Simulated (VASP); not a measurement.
# GaAs (R3m) in VASP: notebook, part 3 of 3

VASP 6.6.1. The steps go on from the part before.

### 4 Relaxation of the atoms, PBEsol (strained cell)

INCAR reads:

```
PREC = Accurate
ENCUT = 450
EDIFF = 1E-7
ISMEAR = 0
SIGMA = 0.02
LREAL = False
LASPH = True
NELM = 120
ALGO = Normal
ISIF = 2
LWAVE = False
LCHARG = False
GGA = PS
IBRION = 2
NSW = 60
EDIFFG = -0.002
GGA_COMPAT = False
NELMIN = 4
```

KPOINTS reads:

```
regular mesh
0
Gamma
  9 9 9
```

POSCAR reads:

```
GaAs
1.0
    0.0444198923      2.8638987296      2.8638987296
    2.8638987296      0.0444198923      2.8638987296
    2.8638987296      2.8638987296      0.0444198923
Ga As
1 1
Direct
    0.0009930146      0.0009930146      0.0009930146
    0.2490069854      0.2490069854      0.2490069854
```

Potentials or basis: VASP PAW PBE potentials, release 64 (Ga_d, As).

On the command line:

```bash
cat potpaw_PBE.64/Ga_d/POTCAR potpaw_PBE.64/As/POTCAR > POTCAR
mpirun -np 1 vasp_std > vasp.out
```

OUTCAR:

```text
PREC = Accurate
   ENCUT = 450
   EDIFF = 1E-7
   ISMEAR = 0
   LREAL = False
   LASPH = True
   NELM = 120
   ISIF = 2
   GGA = PS
   IBRION = 2
   NSW = 60
   EDIFFG = -0.002
   NELMIN = 4

 ion  position               nearest neighbor table
   1  0.001  0.001  0.001-   2 2.46   2 2.46   2 2.46   2 2.48
   2  0.249  0.249  0.249-   1 2.46   1 2.46   1 2.46   1 2.48

  LATTYP: Found a trigonal (rhomboedric) cell.
 ALAT       =     4.0504080034
 COS(alpha) =     0.5154482869

  Lattice vectors:

 A1 = (   0.0444198923,   2.8638987296,   2.8638987296)
 A2 = (   2.8638987296,   0.0444198923,   2.8638987296)
 A3 = (   2.8638987296,   2.8638987296,   0.0444198923)

Analysis of symmetry for initial positions (statically):
=====================================================================
 Subroutine PRICEL returns:
 Original cell was already a primitive cell.

 Routine SETGRP: Setting up the symmetry group for a
 trigonal (rhombohedral) supercell.

 Subroutine GETGRP returns: Found  6 space group operations
 (whereof  6 operations were pure point group operations)
 out of a pool of 12 trial point group operations.

The static configuration has the point symmetry C_3v.

Analysis of symmetry for dynamics (positions and initial velocities):
=====================================================================
 Subroutine PRICEL returns:
 Original cell was already a primitive cell.

 Routine SETGRP: Setting up the symmetry group for a
 trigonal (rhombohedral) supercell.

 Subroutine GETGRP returns: Found  6 space group operations
 (whereof  6 operations were pure point group operations)
 out of a pool of 12 trial point group operations.

The dynamic configuration has the point symmetry C_3v.

 Subroutine INISYM returns: Found  6 space group operations
 (whereof  6 operations are pure point group operations),
 and found     1 'primitive' translations

----------------------------------------------------------------------------------------

                                     Primitive cell

  volume of cell :      45.8860

  direct lattice vectors                    reciprocal lattice vectors
     0.044419892  2.863898730  2.863898730    -0.178702434  0.175973042  0.175973042
     2.863898730  0.044419892  2.863898730     0.175973042 -0.178702434  0.175973042
     2.863898730  2.863898730  0.044419892     0.175973042  0.175973042 -0.178702434

  length of vectors
     4.050408003  4.050408003  4.050408003     0.306378170  0.306378170  0.306378170

  position of ions in fractional coordinates (direct lattice)
     0.000993015  0.000993015  0.000993015
     0.249006985  0.249006985  0.249006985

  ion indices of the primitive-cell ions
   primitive index   ion index
                 1           1
                 2           2

----------------------------------------------------------------------------------------

 KPOINTS: regular mesh

Automatic generation of k-mesh.
 Grid dimensions read from file:
 generate k-points for:    9    9    9

 Generating k-lattice:

  Cartesian coordinates                     Fractional coordinates (reciprocal lattice)
    -0.019855826  0.019552560  0.019552560     0.111111111 -0.000000000 -0.000000000
     0.019552560 -0.019855826  0.019552560    -0.000000000  0.111111111 -0.000000000
     0.019552560  0.019552560 -0.019855826    -0.000000000 -0.000000000  0.111111111

  Length of vectors
     0.034042019  0.034042019  0.034042019

  Shift w.r.t. Gamma in fractional coordinates (k-lattice)
     0.000000000  0.000000000  0.000000000

 Subroutine IBZKPT returns following result:
 ===========================================

 Found     85 irreducible k-points:

 Following reciprocal coordinates:
            Coordinates               Weight
  0.000000  0.000000  0.000000      1.000000
  0.111111 -0.000000 -0.000000      6.000000
  0.222222 -0.000000 -0.000000      6.000000
  0.333333 -0.000000 -0.000000      6.000000
  0.444444 -0.000000 -0.000000      6.000000
  0.111111  0.111111 -0.000000      6.000000
[... 16 lines left out ...]
 -0.333333  0.333333  0.000000      6.000000
  0.444444  0.444444 -0.000000      6.000000
 [... further k-points ...]
   k-points           NKPTS =     85   k-points in BZ     NKDIM =     85   number of bands    NBANDS=     13
   number of dos      NEDOS =    301   number of ions     NIONS =      2
   total plane-waves  NPLWV =  21952
   dimension x,y,z NGX =    28 NGY =   28 NGZ =   28
   dimension x,y,z NGXF=    56 NGYF=   56 NGZF=   56
   ions per type =               1   1
   NGX,Y,Z   is equivalent  to a cutoff of  11.49, 11.49, 11.49 a.u.
   NGXF,Y,Z  is equivalent  to a cutoff of  22.98, 22.98, 22.98 a.u.
 SYSTEM =  unknown system
   PREC   = accura    normal or accurate (medium, high low for compatibility)
   ISTART =      0    job   : 0-new  1-cont  2-samecut
   ICHARG =      2    charge: 1-file 2-atom 10-const
   ISPIN  =      1    spin polarized calculation?
   LNONCOLLINEAR =      F non collinear calculations
   LSORBIT =      F    spin-orbit coupling
   LASPH  =      T    aspherical Exc in radial PAW
   ENCUT  =  450.0 eV  33.07 Ry    5.75 a.u.   7.01  7.01  7.01*2*pi/ulx,y,z
   NELM   =    120;   NELMIN=  4; NELMDL= -5     # of ELM steps
   EDIFF  = 0.1E-06   stopping-criterion for ELM
   LREAL  =      F    real-space projection
   EDIFFG = -.2E-02   stopping-criterion for IOM
   NSW    =     60    number of steps for IOM
   IBRION =      2    ionic relax: 0-MD 1-quasi-New 2-CG
   NFREE  =      1    steps in history (QN), initial steepest desc. (CG)
   ISIF   =      2    stress and relaxation
   ISYM   =      2    0-nonsym 1-usesym 2-fastsym
   POTIM  = 0.5000    time-step for ionic-motion
   TEBEG  =    0.0;   TEEND  =   0.0 temperature during run
   PSTRESS=    0.0 pullay stress
   NELECT =      18.0000    total number of electrons
   NUPDOWN=      -1.0000    fix difference up-down
   EMIN   =  10.00;   EMAX   =-10.00  energy-range for DOS
   EFERMI =   0.00;   METHOD = LEGACY
   ISMEAR =     0;   SIGMA  =   0.02  broadening in eV -4-tet -1-fermi 0-gaus
   EFERMI_NEDOS =   21; number of points for ismear=-14 and -15
   IALGO  =     38    algorithm
   IMIX   =      4    mixing-type and parameters
     AMIX     =   0.40;   BMIX     =  1.00
     AMIX_MAG =   1.60;   BMIX_MAG =  1.00
  volume/ion in A,a.u.               =      22.94       154.83
  Fermi-wavevector in a.u.,A,eV,Ry     =   1.198410  2.264667 19.540515  1.436187
  Thomas-Fermi vector in A             =   2.334300
   LORBIT       =      0    0 simple, 1 ext, 2 COOP (PROOUT), +10 PAW based schemes
   GGA     = PS    functional components
   LHFCALC =     F    Hartree Fock is set to
   AEXX    =    0.0000 exact exchange contribution
   IVDW    =     0    specifies the selected vdW correction
   LEPSILON=     F    determine dielectric tensor
   LRPA    =     F    only Hartree local field effects (RPA)
 conjugate gradient relaxation of ions
 non-spin polarized calculation
 Gauss-broadening in eV      SIGMA  =   0.02
  energy-cutoff  :      450.00
  volume of cell :       45.89
 maximum number of plane-waves:      1005
   NGX = 13   NGY = 13   NGZ = 13

 number of electron      17.9999994 magnetization

 Free energy of the ion-electron system (eV)
  ---------------------------------------------------
  ext. energy  EPLUGINS =         0.00000000
  ---------------------------------------------------
  free energy    TOTEN  =        -9.08290252 eV

  energy without entropy =       -9.08290252  energy(sigma->0) =       -9.08290252

 E-fermi :   3.8166     XC(G=0):  -9.7039

 val. band max:        3.7205154389   @ k =   0.0000   0.0000   0.0000
 cond. band min:       3.9897114244   @ k =   0.0000   0.0000   0.0000
 fundamental gap:      0.2691959856
 Fermi energy:         3.8165658210

 k-point     1 :       0.0000    0.0000    0.0000
  band No.  band energies     occupation
      1     -11.0879      2.00000
      2     -11.0879      2.00000
      3     -11.0875      2.00000
      4     -11.0116      2.00000
      5     -11.0116      2.00000
      6      -8.9810      2.00000
      7       3.5335      2.00000
      8       3.7205      2.00000
      9       3.7205      2.00000
     10       3.9897      0.00000
     11       7.2010      0.00000
     12       7.4331      0.00000
     13       7.4331      0.00000
[... 353 lines left out ...]
 k-point    24 :       0.4444    0.4444   -0.0000
  band No.  band energies     occupation
      1     -11.1926      2.00000
      2     -11.0435      2.00000
      3     -11.0413      2.00000
      4     -11.0351      2.00000
      5     -10.9996      2.00000
      6      -6.6711      2.00000
      7      -2.9150      2.00000
      8       0.9820      2.00000
      9       1.1571      2.00000
     10       4.9663      0.00000
     11       5.4426      0.00000
     12      13.2293      0.00000
     13      13.2565      0.00000

 [... further k-points ...]
[... 5 lines left out ...]
  --------------------------------------------------------------------------------------
  -------------------------------------------------------------------------------------
  Total       -0.2264200     -0.2264200     -0.2264200     -0.2443873     -0.2443873     -0.2443873
  in kB       -7.9057855     -7.9057855     -7.9057855     -8.5331385     -8.5331385     -8.5331385
  external PRESSURE =      -7.9057855 kB  Pullay stress =       0.0000000 kB

 VOLUME and BASIS-vectors are now :
 -----------------------------------------------------------------------------
  energy-cutoff  :      450.00
  volume of cell :       45.89
      direct lattice vectors                 reciprocal lattice vectors
     0.044419892  2.863898730  2.863898730    -0.178702434  0.175973042  0.175973042
     2.863898730  0.044419892  2.863898730     0.175973042 -0.178702434  0.175973042
     2.863898730  2.863898730  0.044419892     0.175973042  0.175973042 -0.178702434

 POSITION                                       TOTAL-FORCE (eV/Angst)
 -----------------------------------------------------------------------------------
      0.00573      0.00573      0.00573        -0.000287     -0.000287     -0.000287
      1.43732      1.43732      1.43732         0.000287      0.000287      0.000287
 -----------------------------------------------------------------------------------
    total drift:                               -0.000420     -0.000420     -0.000420

  FREE ENERGIE OF THE ION-ELECTRON SYSTEM (eV)
  ---------------------------------------------------
  free  energy   TOTEN  =        -9.0829025237 eV

  energy  without entropy=       -9.0829025237  energy(sigma->0) =       -9.08290252

 reached required accuracy - stopping structural energy minimisation
```

OSZICAR:

```text
N       E                     dE             d eps       ncg     rms          rms(c)
DAV:   1     0.741754232140E+02    0.74175E+02   -0.86332E+03  2268   0.175E+03
DAV:   2    -0.335934057262E+01   -0.77535E+02   -0.74786E+02  2375   0.307E+02
DAV:   3    -0.918164191524E+01   -0.58223E+01   -0.57948E+01  2775   0.721E+01
DAV:   4    -0.927720955931E+01   -0.95568E-01   -0.95529E-01  2527   0.103E+01
DAV:   5    -0.927885932329E+01   -0.16498E-02   -0.16496E-02  2761   0.115E+00    0.289E+00
DAV:   6    -0.911503359661E+01    0.16383E+00   -0.27627E-01  3491   0.111E+01    0.170E+00
DAV:   7    -0.908441447947E+01    0.30619E-01   -0.66978E-02  3050   0.240E+00    0.531E-01
DAV:   8    -0.908268557588E+01    0.17289E-02   -0.98357E-03  2635   0.136E+00    0.980E-02
DAV:   9    -0.908285404651E+01   -0.16847E-03   -0.79760E-04  2714   0.385E-01    0.451E-02
DAV:  10    -0.908288128224E+01   -0.27236E-04   -0.53879E-05  2939   0.819E-02    0.241E-02
DAV:  11    -0.908290244809E+01   -0.21166E-04   -0.26535E-05  2440   0.569E-02    0.213E-03
DAV:  12    -0.908290252368E+01   -0.75585E-07   -0.94367E-07  2662   0.154E-02
   1 F= -.90829025E+01 E0= -.90829025E+01  d E =-.908290E+01
```

CONTCAR:

```text
GaAs
   1.00000000000000
     0.0444198923000000    2.8638987295999998    2.8638987295999998
     2.8638987295999998    0.0444198923000000    2.8638987295999998
     2.8638987295999998    2.8638987295999998    0.0444198923000000
  Ga              As
     1     1
Direct
     0.0009930145999988    0.0009930145999988    0.0009930145999988
     0.2490069854000012    0.2490069854000012    0.2490069854000012

  0.00000000E+00  0.00000000E+00  0.00000000E+00
  0.00000000E+00  0.00000000E+00  0.00000000E+00
```

Wall time 76 s (1 thread of Oxide Virtual Turin-like, shared host); peak memory 0.15 GiB.

Results:

```yaml
Free_energy: -9.0829 eV
Pressure_after_relaxing: -0.8 GPa
Band_gap_on_the_k_mesh: 0.27 eV
```

Final structure:
```xyz
2
Lattice="0.0444 2.8639 2.8639 2.8639 0.0444 2.8639 2.8639 2.8639 0.0444" Properties=species:S:1:pos:R:3 pbc="T T T"
Ga    0.0057    0.0057    0.0057
As    1.4373    1.4373    1.4373
```

Caveat: the cell differs from its parent crystal (strained cell); semilocal functionals underestimate gaps, and a narrow one can read as zero; the PAW data sets were made with another functional, which shifts forces and pressure a little.

### 5 The runs side by side

| task | cell | cutoff (eV) | gap on the mesh (eV) | pressure (GPa) |
| --- | --- | --- | --- | --- |
| single point | a = 4.049 Å, angles 58.9°, 2 atoms, atomic positions A | 500 | 0.28 | -0.5 |
| relaxation of the atoms | atoms relaxed from a = 4.051 Å, angles 59.0°, 2 atoms, atomic positions A | 450 | 0.27 | -0.8 |
| relaxation of the atoms | atoms relaxed from a = 4.050 Å, angles 59.0°, 2 atoms, atomic positions B | 450 | 0.27 | -0.8 |

Alike in all rows: level PBEsol; potentials or basis VASP PAW PBE potentials, release 64 (Ga_d, As); no spin polarisation; k mesh 9 × 9 × 9; smearing gaussian 0.02 eV.

Caveats: semilocal functionals underestimate gaps, and a narrow one can read as zero; the PAW data sets were made with another functional, which shifts forces and pressure a little.

Total energies depend on the potentials used, so only differences within one code and one set of settings carry meaning.
